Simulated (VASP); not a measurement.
# Y8Cu7O16 (a cell with a defect) in VASP: single point with LDA

Aim: the single point of Y8Cu7O16 (a cell with a defect) with LDA.

Program: VASP 6.6.1. These are calculated values, not measurements. Logs are shortened: lines on timing, memory, paths and dates and some standing lists are left out, and cuts for length are marked.

### Step 1. The cell of the first run

The cell holds a defect, 31 atoms: a = 7.064 Å, b = 6.117 Å, c = 11.339 Å, α = 90.00°, β = 90.00°, γ = 90.00°.

### Step 2. Single point, LDA

INCAR

```
ALGO = Normal
EDIFF = 1E-6
ENCUT = 520
GGA_COMPAT = False
ISIF = 2
ISMEAR = -1
LASPH = True
LCHARG = False
LREAL = Auto
LWAVE = False
NBANDS = 152
NELECT = 262.0
NELM = 120
PREC = Accurate
SIGMA = 0.05
```

KPOINTS

```
k-points
0
Gamma
  1 2 1
```

POSCAR

```
Y8Cu7O16
1.0
   -3.5317540000     -6.1171780000      0.0000000000
    5.2976310000     -3.0585890000      0.0000000000
    0.0000000000      0.0000000000     11.3389650000
Y Cu O
8 7 16
Direct
    0.7949222600      0.5275697517      0.0030778823
    0.7442704576      0.4892338039      0.5252419423
    0.5536087924      0.0414166383     -0.0114119763
    0.5001557972     -0.0255156999      0.5124894556
    0.3028992640      0.5201127990      0.0161214009
    0.2360232522      0.4750568821      0.5214849856
    0.0504629581      0.0322073685      0.0010582976
    0.0081146376     -0.0032167390      0.4843122807
    0.4603456991      0.6670014888      0.7756439851
    0.4867108140      0.2862114904      0.2787203241
    0.2511695345      0.9056631177      0.2669644011
    0.0002229839      0.7208670298      0.7837135047
    0.0189888131      0.3421649821      0.2505431492
    0.8049098999      0.1688761937      0.7438421408
    0.7663223292      0.9123062651      0.2518483830
    0.5196219483      0.3012434981      0.4369710992
    0.5357909790      0.7038772488      0.9194137207
    0.5374869459      0.3269143644      0.1160423372
    0.4537628705      0.6586866531      0.6003281605
    0.2449689099      0.8100733946      0.4307536005
    0.3084399852      0.2472112821      0.9083104146
    0.2951217197      0.8721629185      0.1089341047
    0.2402949916      0.1418865901      0.5592662117
   -0.0228917168      0.3580189121      0.4006450324
    0.0543727091      0.7109462763      0.9386747380
    0.0453621517      0.3344717593      0.0927774272
   -0.0041432017      0.6755221779      0.6113609135
    0.7093854567      0.7852519219      0.4085822648
    0.8199957671      0.2258034451      0.8985123422
    0.8021081874      0.8626400743      0.0956965649
    0.7258041683      0.1285974381      0.5993315968
```

Potentials or basis: VASP PAW LDA potentials, release 64 (Y_sv, Cu, O).

Run with:

```console
> cat potpaw_LDA.64/Y_sv/POTCAR potpaw_LDA.64/Cu/POTCAR potpaw_LDA.64/O/POTCAR > POTCAR
> mpirun -np 1 vasp_std > vasp.out
```

OUTCAR:

```text
EDIFF = 1E-6
   ENCUT = 520
   ISIF = 2
   ISMEAR = -1
   LASPH = True
   LREAL = Auto
   NELECT = 262.0
   NELM = 120
   PREC = Accurate

 ion  position               nearest neighbor table
   1  0.795  0.528  0.003-  29 2.20  25 2.27  30 2.30  17 2.33  26 2.36  18 2.54  12 3.11  13 3.42
                             3 3.43   5 3.48   7 3.53   7 3.58   3 3.58   5 3.59
   2  0.744  0.489  0.525-  16 2.20  28 2.26  24 2.31  27 2.33  31 2.36  19 2.45  14 3.19   4 3.44
                             6 3.47  10 3.56   8 3.57   6 3.59   4 3.59   8 3.65
   3  0.554  0.041  0.989-  17 2.21  18 2.27  21 2.33  30 2.40  29 2.42  22 2.50  14 3.39   9 3.39
                             1 3.43  15 3.43   5 3.44   7 3.51   7 3.56   1 3.58   5 3.66
   4  0.500  0.974  0.512-  31 2.10  23 2.17  16 2.18  19 2.20  28 2.22  20 2.26  10 3.27  11 3.32
                             2 3.44   8 3.49  15 3.52   9 3.54   6 3.58   6 3.59   2 3.59   8 3.60
   5  0.303  0.520  0.016-  21 2.07  17 2.27  25 2.28  26 2.31  18 2.33  22 2.40   9 3.08   3 3.44
                             1 3.48   7 3.48  13 3.50  10 3.55   1 3.59   7 3.61   3 3.66
   6  0.236  0.475  0.521-  23 2.08  19 2.10  20 2.29  27 2.33  24 2.39  16 2.46   8 3.37  10 3.47
                             2 3.47   9 3.49  13 3.53   4 3.58   4 3.59   2 3.59   8 3.60
   7  0.050  0.032  0.001-  25 2.09  26 2.12  30 2.30  29 2.32  22 2.33  21 2.48  12 3.13  13 3.41
                            11 3.42   5 3.48  14 3.49   3 3.51   1 3.53  15 3.56   3 3.56   1 3.58
   8  0.008  0.997  0.484-  23 2.05  20 2.11  24 2.41  27 2.44  31 2.52  28 2.62  11 3.05  15 3.18
                             6 3.37  13 3.39  14 3.44   4 3.49   2 3.57   6 3.60   4 3.60   2 3.65
   9  0.460  0.667  0.776-  17 1.73  19 1.99   5 3.08   3 3.39   6 3.49   4 3.54
  10  0.487  0.286  0.279-  16 1.81  18 1.90   4 3.27   6 3.47   5 3.55   2 3.56
  11  0.251  0.906  0.267-  22 1.83  20 1.95   8 3.05   4 3.32   7 3.42
  12  0.000  0.721  0.784-  25 1.80  27 1.97   1 3.11   7 3.13
  13  0.019  0.342  0.251-  24 1.73  26 1.80   8 3.39   7 3.41   1 3.42   5 3.50   6 3.53
  14  0.805  0.169  0.744-  31 1.75  29 1.79   2 3.19   3 3.39   8 3.44   7 3.49
  15  0.766  0.912  0.252-  30 1.81  28 1.98   8 3.18   3 3.43   4 3.52   7 3.56
  16  0.520  0.301  0.437-  10 1.81   4 2.18   2 2.20   6 2.46
  17  0.536  0.704  0.919-   9 1.73   3 2.21   5 2.27   1 2.33
  18  0.537  0.327  0.116-  10 1.90   3 2.27   5 2.33   1 2.54
  19  0.454  0.659  0.600-   9 1.99   6 2.10   4 2.20   2 2.45
  20  0.245  0.810  0.431-  11 1.95   8 2.11   4 2.26   6 2.29
  21  0.308  0.247  0.908-   5 2.07   3 2.33   7 2.48
  22  0.295  0.872  0.109-  11 1.83   7 2.33   5 2.40   3 2.50
  23  0.240  0.142  0.559-   8 2.05   6 2.08   4 2.17
  24  0.977  0.358  0.401-  13 1.73   2 2.31   6 2.39   8 2.41
  25  0.054  0.711  0.939-  12 1.80   7 2.09   1 2.27   5 2.28
  26  0.045  0.334  0.093-  13 1.80   7 2.12   5 2.31   1 2.36
  27  0.996  0.676  0.611-  12 1.97   2 2.33   6 2.33   8 2.44
  28  0.709  0.785  0.409-  15 1.98   4 2.22   2 2.26   8 2.62
  29  0.820  0.226  0.899-  14 1.79   1 2.20   7 2.32   3 2.42
  30  0.802  0.863  0.096-  15 1.81   7 2.30   1 2.30   3 2.40
  31  0.726  0.129  0.599-  14 1.75   4 2.10   2 2.36   8 2.52

  LATTYP: Found a simple orthorhombic cell.
 ALAT       =     6.1171775259
 B/A-ratio  =     1.1547005980
 C/A-ratio  =     1.8536269304

  Lattice vectors:

 A1 = (  -5.2976310000,   3.0585890000,   0.0000000000)
 A2 = (  -3.5317540000,  -6.1171780000,   0.0000000000)
 A3 = (   0.0000000000,   0.0000000000,  11.3389650000)

Analysis of symmetry for initial positions (statically):
=====================================================================
 Subroutine PRICEL returns:
 Original cell was already a primitive cell.

 Routine SETGRP: Setting up the symmetry group for a
 simple orthorhombic supercell.

 Subroutine GETGRP returns: Found  1 space group operations
 (whereof  1 operations were pure point group operations)
 out of a pool of  8 trial point group operations.

The static configuration has the point symmetry C_1 .

Analysis of symmetry for dynamics (positions and initial velocities):
=====================================================================
 Subroutine PRICEL returns:
 Original cell was already a primitive cell.

 Routine SETGRP: Setting up the symmetry group for a
 simple orthorhombic supercell.

 Subroutine GETGRP returns: Found  1 space group operations
 (whereof  1 operations were pure point group operations)
 out of a pool of  8 trial point group operations.

The dynamic configuration has the point symmetry C_1 .

 Subroutine INISYM returns: Found  1 space group operations
 (whereof  1 operations are pure point group operations),
 and found     1 'primitive' translations

----------------------------------------------------------------------------------------

                                     Primitive cell

  volume of cell :     489.9423

  direct lattice vectors                    reciprocal lattice vectors
    -3.531754000 -6.117178000  0.000000000    -0.070786357 -0.122605554  0.000000000
     5.297631000 -3.058589000  0.000000000     0.141572714 -0.081737036  0.000000000
     0.000000000  0.000000000 11.338965000     0.000000000  0.000000000  0.088191471

  length of vectors
     7.063508547  6.117177526 11.338965000     0.141572703  0.163474085  0.088191471

  position of ions in fractional coordinates (direct lattice)
     0.794922260  0.527569752  0.003077882
     0.744270458  0.489233804  0.525241942
     0.553608792  0.041416638  0.988588024
     0.500155797  0.974484300  0.512489456
     0.302899264  0.520112799  0.016121401
     0.236023252  0.475056882  0.521484986
[... 23 lines left out ...]
     0.802108187  0.862640074  0.095696565
     0.725804168  0.128597438  0.599331597

  ion indices of the primitive-cell ions
   primitive index   ion index
                 1           1
                 2           2
                 3           3
                 4           4
                 5           5
                 6           6
[... 23 lines left out ...]
                30          30
                31          31

----------------------------------------------------------------------------------------

 KPOINTS: k-points

Automatic generation of k-mesh.
 Grid dimensions read from file:
 generate k-points for:    1    2    1

 Generating k-lattice:

  Cartesian coordinates                     Fractional coordinates (reciprocal lattice)
    -0.070786357 -0.122605554  0.000000000     1.000000000  0.000000000  0.000000000
     0.070786357 -0.040868518  0.000000000     0.000000000  0.500000000  0.000000000
     0.000000000  0.000000000  0.088191471     0.000000000  0.000000000  1.000000000

  Length of vectors
     0.141572703  0.081737043  0.088191471

  Shift w.r.t. Gamma in fractional coordinates (k-lattice)
     0.000000000  0.000000000  0.000000000

 Subroutine IBZKPT returns following result:
 ===========================================

 Found      2 irreducible k-points:

 Following reciprocal coordinates:
            Coordinates               Weight
  0.000000  0.000000  0.000000      1.000000
  0.000000  0.500000  0.000000      1.000000
   k-points           NKPTS =      2   k-points in BZ     NKDIM =      2   number of bands    NBANDS=    152
   number of dos      NEDOS =    301   number of ions     NIONS =     31
   total plane-waves  NPLWV = 217728
   dimension x,y,z NGX =    54 NGY =   48 NGZ =   84
   dimension x,y,z NGXF=   108 NGYF=   96 NGZF=  168
   ions per type =               8   7  16
   NGX,Y,Z   is equivalent  to a cutoff of  12.71, 13.04, 12.32 a.u.
   NGXF,Y,Z  is equivalent  to a cutoff of  25.42, 26.09, 24.63 a.u.
 SYSTEM =  unknown system
   PREC   = accura    normal or accurate (medium, high low for compatibility)
   ISTART =      0    job   : 0-new  1-cont  2-samecut
   ICHARG =      2    charge: 1-file 2-atom 10-const
   ISPIN  =      1    spin polarized calculation?
   LNONCOLLINEAR =      F non collinear calculations
   LSORBIT =      F    spin-orbit coupling
   LASPH  =      T    aspherical Exc in radial PAW
   ENCUT  =  520.0 eV  38.22 Ry    6.18 a.u.  13.13 11.37 21.08*2*pi/ulx,y,z
   NELM   =    120;   NELMIN=  2; NELMDL= -5     # of ELM steps
   EDIFF  = 0.1E-05   stopping-criterion for ELM
   LREAL  =      T    real-space projection
   EDIFFG = 0.1E-04   stopping-criterion for IOM
   NSW    =      0    number of steps for IOM
   IBRION =     -1    ionic relax: 0-MD 1-quasi-New 2-CG
   NFREE  =      0    steps in history (QN), initial steepest desc. (CG)
   ISIF   =      2    stress and relaxation
   ISYM   =      2    0-nonsym 1-usesym 2-fastsym
   POTIM  = 0.5000    time-step for ionic-motion
   TEBEG  =    0.0;   TEEND  =   0.0 temperature during run
   PSTRESS=    0.0 pullay stress
   NELECT =     262.0000    total number of electrons
   NUPDOWN=      -1.0000    fix difference up-down
   EMIN   =  10.00;   EMAX   =-10.00  energy-range for DOS
   EFERMI =   0.00;   METHOD = LEGACY
   ISMEAR =    -1;   SIGMA  =   0.05  broadening in eV -4-tet -1-fermi 0-gaus
   EFERMI_NEDOS =   21; number of points for ismear=-14 and -15
   IALGO  =     38    algorithm
   IMIX   =      4    mixing-type and parameters
     AMIX     =   0.40;   BMIX     =  1.00
     AMIX_MAG =   1.60;   BMIX_MAG =  1.00
  volume/ion in A,a.u.               =      15.80       106.65
  Fermi-wavevector in a.u.,A,eV,Ry     =   1.328802  2.511072 24.024007  1.765715
  Thomas-Fermi vector in A             =   2.458012
   LORBIT       =      0    0 simple, 1 ext, 2 COOP (PROOUT), +10 PAW based schemes
   GGA     = CA    functional components
   LHFCALC =     F    Hartree Fock is set to
   AEXX    =    0.0000 exact exchange contribution
   IVDW    =     0    specifies the selected vdW correction
   LEPSILON=     F    determine dielectric tensor
   LRPA    =     F    only Hartree local field effects (RPA)
 non-spin polarized calculation
  energy-cutoff  :      520.00
  volume of cell :      489.94
 maximum number of plane-waves:     13191
 NGX is ok and might be reduce to    54
   NGX = 27   NGY = 23   NGZ = 43

 number of electron     262.0000008 magnetization

 Free energy of the ion-electron system (eV)
  ---------------------------------------------------
  ext. energy  EPLUGINS =         0.00000000
  ---------------------------------------------------
  free energy    TOTEN  =      -248.76960506 eV

  energy without entropy =     -248.76960505  energy(sigma->0) =     -248.76960505

 E-fermi :   3.1138     XC(G=0): -10.3562

 val. band max:        2.0374692723   @ k =   0.0000   0.0000   0.0000
 cond. band min:       4.1367053305   @ k =   0.0000   0.0000   0.0000
 fundamental gap:      2.0992360582
 Fermi energy:         3.1138470584

 k-point     1 :       0.0000    0.0000    0.0000
  band No.  band energies     occupation
      1     -39.4359      2.00000
      2     -39.1743      2.00000
      3     -38.8107      2.00000
      4     -38.5570      2.00000
      5     -38.4988      2.00000
      6     -38.4537      2.00000
[... 135 lines left out ...]
    142       6.0379      0.00000
    143       6.1030      0.00000

 k-point     2 :       0.0000    0.5000    0.0000
  band No.  band energies     occupation
      1     -39.4339      2.00000
      2     -39.1755      2.00000
      3     -38.8096      2.00000
      4     -38.5539      2.00000
      5     -38.4973      2.00000
      6     -38.4579      2.00000
[... 135 lines left out ...]
    142       6.0147      0.00000
    143       6.1041      0.00000
 [bands above 143 left out]

------------------------ aborting loop because EDIFF is reached ----------------------------------------

  FORCE on cell =-STRESS in cart. coord.  units (eV):
  Direction    XX          YY          ZZ          XY          YZ          ZX
  --------------------------------------------------------------------------------------
  -------------------------------------------------------------------------------------
  Total       -5.4004784     -3.6667213    -13.3788741     -3.4459171    -10.1449339      6.5100311
  in kB      -17.6602905    -11.9906715    -43.7507171    -11.2686122    -33.1752978     21.2886770
  external PRESSURE =     -24.4672264 kB  Pullay stress =       0.0000000 kB

 VOLUME and BASIS-vectors are now :
 -----------------------------------------------------------------------------
  energy-cutoff  :      520.00
  volume of cell :      489.94
      direct lattice vectors                 reciprocal lattice vectors
    -3.531754000 -6.117178000  0.000000000    -0.070786357 -0.122605554  0.000000000
     5.297631000 -3.058589000  0.000000000     0.141572714 -0.081737036  0.000000000
     0.000000000  0.000000000 11.338965000     0.000000000  0.000000000  0.088191471

 POSITION                                       TOTAL-FORCE (eV/Angst)
 -----------------------------------------------------------------------------------
     -0.01260     -6.47630      0.03490         0.025644     -0.503524      1.175310
     -0.03680     -6.04920      5.95570         0.433135      0.317761     -0.934157
     -1.73580     -3.51320     11.20957         0.983952      0.790912      0.770435
      3.39603     -6.04009      5.81110         0.309451      1.135393     -0.818281
      1.68560     -3.44370      0.18280         0.325757      0.337836      1.219197
      1.68310     -2.89680      5.91310         0.701815     -0.195746     -0.916558
[... 23 lines left out ...]
      1.73710     -7.54510      1.08510         0.735680      0.114217     -0.809972
     -1.88210     -4.83320      6.79580        -0.248243     -2.323130      0.306074
 -----------------------------------------------------------------------------------
    total drift:                                0.001278     -0.013621      0.001878

  FREE ENERGIE OF THE ION-ELECTRON SYSTEM (eV)
  ---------------------------------------------------
  free  energy   TOTEN  =      -248.7696050553 eV

  energy  without entropy=     -248.7696050524  energy(sigma->0) =     -248.76960505
```

It took 9.5 min on 1 thread of Intel Xeon Platinum 8259CL at 2.50GHz (Skylake/Cascade Lake), shared host; peak memory 0.43 GiB.

Results:

```yaml
Free_energy: -248.7696 eV
Largest_force: 3.458 eV/Å
```

Forces in eV/Å, atoms in the order of the input:
```
Y    0.026 -0.504  1.175
Y    0.433  0.318 -0.934
Y    0.984  0.791  0.770
Y    0.309  1.135 -0.818
Y    0.326  0.338  1.219
Y    0.702 -0.196 -0.917
Y    0.245 -1.309  0.345
Y   -0.034  1.429  0.170
Cu  -0.152  0.025 -3.174
Cu  -0.276 -0.574 -0.723
Cu  -0.877  0.079  0.571
Cu  -0.554 -0.077 -2.148
Cu  -0.408  0.023 -0.882
Cu   0.082  0.313  0.774
Cu  -0.854  0.994  1.169
O    1.264 -0.105 -1.174
O   -0.533 -0.610  1.247
O    0.236 -0.510 -0.540
O   -1.302 -1.223  2.961
O   -0.129  0.470 -2.882
O   -1.688  0.495  0.712
O    0.371 -0.421 -0.636
O    1.007  0.319  1.683
O   -0.267  0.398  2.282
O   -1.144  1.265 -1.309
O    1.575 -0.350  0.447
O    0.198  0.460  1.108
O    0.101 -1.525 -0.730
O   -0.126  0.761  0.739
O    0.736  0.114 -0.810
O   -0.248 -2.323  0.306
```

Caveat: the k points lie up to 0.89 Å⁻¹ apart, too coarse for converged energies, forces and pressures; the cell carries a net charge on a neutralising background, which shifts energy and pressure; the cell is charged against a uniform background, so pressure and absolute levels hang on convention; the atoms stand as in a frame of molecular dynamics.
